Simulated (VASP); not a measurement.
A run of VASP 6.6.1:

Contents of INCAR:

```
ALGO = Normal
EDIFF = 1E-6
ENCUT = 520
GGA = PE
ISIF = 2
ISMEAR = 0
LASPH = True
LCHARG = True
LELF = True
LREAL = False
LVHAR = True
LWAVE = False
NBANDS = 23
NELM = 100
PREC = Accurate
SIGMA = 0.1
```

KPOINTS

```
k-points
0
Gamma
  10 10 10
```

File POSCAR:

```
CsI3
1.0
   -3.7157220392      3.7157220392      3.7157220392
    3.7157220392     -3.7157220392      3.7157220392
    3.7157220392      3.7157220392     -3.7157220392
Cs I
1 3
Direct
    0.0000000000      0.0000000000      0.0000000000
    0.0000000000      0.5000000000      0.5000000000
    0.5000000000      0.0000000000      0.5000000000
    0.5000000000      0.5000000000      0.0000000000
```

Potentials or basis: VASP PAW PBE potentials, release 64 (Cs_sv, I).

The run is started by

```console
$ cat potpaw_PBE.64/Cs_sv/POTCAR potpaw_PBE.64/I/POTCAR > POTCAR
$ mpirun -np 1 vasp_std > vasp.out
```

Hardware: 1 thread of Intel(R) Xeon(R) Platinum 8375C CPU @ 2.90GHz (Ice Lake), on a shared host.

Question: How long does it take, and how much memory?

Answer: It took 2.4 min on 1 thread of Intel(R) Xeon(R) Platinum 8375C CPU @ 2.90GHz (Ice Lake), with other jobs on the host, peak memory 0.43 GiB. Counts: scf iterations 13, k points 47.
